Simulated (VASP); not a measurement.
## SiN2F5: single point with r2SCAN

SiN2F5:

```
N Si F
1.0
     2.81248    5.08949   -0.07670
    -2.99972    5.19759   -0.02498
    -0.04289   -0.04868    4.73320
N Si F
2 1 5
Direct
  0.31923 0.33744 0.30665
  0.64889 0.68275 0.62074
  0.01134 0.99921 0.97789
  0.18307 0.73973 0.77631
  0.71070 0.14906 0.76934
  0.84324 0.31721 0.22099
  0.26195 0.89301 0.19836
  0.83212 0.86907 0.20862
```

```
Program                : VASP 6.6.1
Task                   : single point
Functional             : r2SCAN
Potentials or basis    : VASP PAW PBE potentials, release 64 (N, Si, F)
Cutoff                 : 520 eV
k mesh                 : 4 × 4 × 4, shifted
Occupations            : fermi-dirac, width 0.1 eV
Spin                   : collinear spin
Starting moments       : [-2.63, 2.52, 0.0, -0.02, 0.1, 0.47, 0.06, 0.46] μB
Dipole correction      : no
Charge                 : 1
Further INCAR settings : ALGO = Normal; EDIFF = 1e-06; NBANDS = 38; NELECT = 48.0
```

```json
{"Largest force": "5.036 eV/Å", "Net moment": "0.92 μB per cell", "Site moments": "N -1.79, +1.76; Si -0.01; F -0.02, +0.09, +0.40, +0.06 (each value once) μB", "Valence electrons inside the program's atomic spheres": "N 3.15, 3.14; Si 1.27; F 6.09, 6.03, 5.92, 6.12, 5.93"}
```

Forces on the atoms (eV/Å):
```
N   -0.046 -0.012 -0.054
N   -0.142 -0.082  0.065
Si  -1.487 -4.543  1.586
F   -1.597  0.750  0.116
F    2.350  2.177  1.830
F    1.730 -0.588 -1.880
F   -0.967  0.598 -0.434
F    0.158  1.699 -1.229
```

Levels at points of the mesh, in eV from the Fermi level:
Spin up:
```tsv
k point	band 22	band 23	band 24	band 25	band 26	band 27
(0.12, 0.12, 0.12)	-0.77	-0.67	-0.50	0.08	4.42	4.91
```
Spin down:
| k point | band 21 | band 22 | band 23 | band 24 | band 25 | band 26 |
| --- | --- | --- | --- | --- | --- | --- |
| (0.12, 0.12, 0.12) | -0.65 | -0.48 | -0.30 | 0.11 | 0.38 | 4.04 |

It took 19 min on 1 thread of Intel(R) Xeon(R) 6975P-C (Granite Rapids) (shared host), peak memory 0.54 GiB.

Caveat: the cell carries a net charge on a neutralising background, which shifts energy and pressure; the cell is charged against a uniform background, so pressure and absolute levels hang on convention; the PAW data sets were made with another functional, which shifts forces and pressure a little.
